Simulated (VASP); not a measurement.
Input of a VASP 6.6.1 run:

The input INCAR:

```
SYSTEM = LaO3
PREC     = Accurate       ! precision mode
ENCUT    = 520            ! plane-wave cutoff, eV
EDIFF    = 1E-7           ! SCF threshold, eV
ISMEAR   = -1             ! smearing method
SIGMA    = 0.06122561905347299 ! smearing width, eV
LREAL    = .False.        ! projectors in reciprocal space
LASPH    = .True.         ! aspherical terms in the spheres
NELM     = 60             ! most SCF steps
ALGO     = Normal         ! electronic algorithm
ISIF     = 2              ! what is computed and relaxed
LWAVE    = .False.        ! write WAVECAR
LCHARG   = .False.        ! write CHGCAR
GGA      = PE             ! functional
NBANDS   = 22             ! bands
```

Contents of KPOINTS:

```
regular mesh
0
Gamma
  8 8 8
  0 0 0
```

File POSCAR:

```
LaO3
1.0
    4.5209709402      0.0000000000      0.0000000000
    0.0000000000      4.5209709402      0.0000000000
    0.0000000000      0.0000000000      4.5209709402
La O
1 3
Direct
    0.0000000000      0.0000000000      0.0000000000
    0.5000000000      0.0000000000      0.0000000000
    0.0000000000      0.5000000000      0.0000000000
    0.0000000000      0.0000000000      0.5000000000
```

Potentials or basis: VASP PAW PBE potentials, release 64 (La, O).

Launch:

```console
$ cat potpaw_PBE.64/La/POTCAR potpaw_PBE.64/O/POTCAR > POTCAR
$ mpirun -np 1 vasp_std > vasp.out
```

Q: What does it give for the pressure?

A: -1.0 GPa.

Caveat: an odd number of electrons without spin polarisation forces a metal; a magnetic or distorted state may lie lower.

The PBE single point behind this (4 atoms in its input) took 60 s of wall time on one MPI rank of Intel Xeon Platinum 8259CL (Skylake/Cascade Lake). The host was shared, so the time is rough.
